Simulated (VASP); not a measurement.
A run of VASP 6.6.1 is set up as follows.

INCAR

```
  PREC = Accurate
  ENCUT = 520
  EDIFF = 1E-6
  ISMEAR = 0
  SIGMA = 0.1
  LREAL = Auto
  LASPH = True
  NELM = 60
  ALGO = Normal
  ISIF = 2
  LWAVE = False
  LCHARG = False
  IBRION = 2
  NSW = 80
  EDIFFG = -0.03
  KPAR = 2
```

Contents of KPOINTS:

```
Automatic mesh
0
Gamma
  3 3 1
```

The input POSCAR:

```
GaW8C8
1.0
    5.7050200000      0.0000000000      0.0000000000
   -2.8525100000      4.9406920000      0.0000000000
    0.0000000000      0.0000000000     16.2002550000
W C Ga
8 8 1
Selective dynamics
Direct
    0.0000000000      0.0000000000      0.0617274000  F F F
    0.0000000000      0.0000000000      0.2345747000  T T T
    0.0000000000      0.5000000000      0.0617274000  F F F
    0.0000000000      0.5000000000      0.2345747000  T T T
    0.5000000000      0.0000000000      0.0617274000  F F F
    0.5000000000      0.0000000000      0.2345747000  T T T
    0.5000000000      0.5000000000      0.0617274000  F F F
    0.5000000000      0.5000000000      0.2345747000  T T T
    0.3333333000      0.1666667000      0.1481511000  T T T
    0.3333333000      0.1666667000      0.3209983000  T T T
    0.3333333000      0.6666667000      0.1481511000  T T T
    0.3333333000      0.6666667000      0.3209983000  T T T
    0.8333333000      0.1666667000      0.1481511000  T T T
    0.8333333000      0.1666667000      0.3209983000  T T T
    0.8333333000      0.6666667000      0.1481511000  T T T
    0.8333333000      0.6666667000      0.3209983000  T T T
    0.8480483000      0.1941964000      0.4463050000  T T T
```

Potentials or basis: VASP PAW LDA potentials, release 64 (W_sv, C, Ga_d).

The run is started by

```bash
$ cat potpaw_LDA.64/W_sv/POTCAR potpaw_LDA.64/C/POTCAR potpaw_LDA.64/Ga_d/POTCAR > POTCAR
$ mpirun -np 2 vasp_std > vasp.out
```

Q: Predict the energy gained by relaxing.

A: 228.8 meV/atom.

Q: Predict the band gap on the k mesh.

A: Zero (an odd number of electrons rules out a gap without spin polarisation).

The path:
| step | energy change (eV) | largest force on free atoms (eV/Å) | pressure (GPa) |
| --- | --- | --- | --- |
| 1 | 0.0000 | 5.4364 | -3.10 |
| 3 | -2.6404 | 1.1685 | -0.74 |
| 5 | -2.8458 | 1.5880 | 1.01 |
| 7 | -2.9470 | 0.7551 | 2.14 |
| 9 | -2.9727 | 0.3156 | 2.70 |
| 11 | -2.9788 | 0.1690 | 2.73 |
| 13 | -2.9846 | 0.2117 | 2.61 |
| 15 | -2.9891 | 0.2525 | 2.59 |
| 17 | -3.0001 | 0.2653 | 2.56 |
| 19 | -3.0039 | 0.4736 | 2.53 |
| 21 | -3.0114 | 0.5059 | 2.50 |
| 23 | -3.0454 | 0.7463 | 2.40 |
| 25 | -3.0606 | 2.4533 | 2.01 |
| 27 | -3.0960 | 1.6978 | 2.13 |
| 29 | -3.1350 | 1.9049 | 2.02 |
| 31 | -3.1099 | 2.3183 | 1.95 |
| 33 | -3.2152 | 2.1500 | 1.84 |
| 35 | -3.3882 | 1.2546 | 1.76 |
| 37 | -3.4593 | 1.3938 | 1.65 |
| 39 | -3.5228 | 2.4058 | 1.54 |
| 41 | -3.6757 | 0.9143 | 1.48 |
| 43 | -3.7271 | 0.4817 | 1.56 |
| 45 | -3.7880 | 0.5388 | 1.48 |
| 47 | -3.8133 | 0.3487 | 1.56 |
| 49 | -3.8431 | 0.3351 | 1.82 |
| 51 | -3.8618 | 0.2681 | 1.95 |
| 53 | -3.8709 | 0.2000 | 1.98 |
| 55 | -3.8744 | 0.1626 | 2.04 |
| 57 | -3.8800 | 0.1507 | 1.98 |
| 59 | -3.8839 | 0.1637 | 1.90 |
| 61 | -3.8875 | 0.0822 | 1.78 |
| 63 | -3.8888 | 0.0625 | 1.76 |
| 65 | -3.8896 | 0.0419 | 1.76 |
| 67 | -3.8900 | 0.0279 | 1.76 |

Caveat: the k points lie up to 0.42 Å⁻¹ apart, too coarse for converged energies and pressures of a metal; there is no dipole correction, which matters where the two faces differ; spin-orbit coupling is left out, which moves the levels of the heavy elements; an odd number of electrons without spin polarisation forces a metal; a magnetic or distorted state may lie lower.

Timing: the LDA relaxation behind this (17 atoms in its input) took 2.3 h (wall time) on 2 MPI ranks of Intel Xeon Platinum 8259CL (Skylake/Cascade Lake). The host was shared with other jobs.
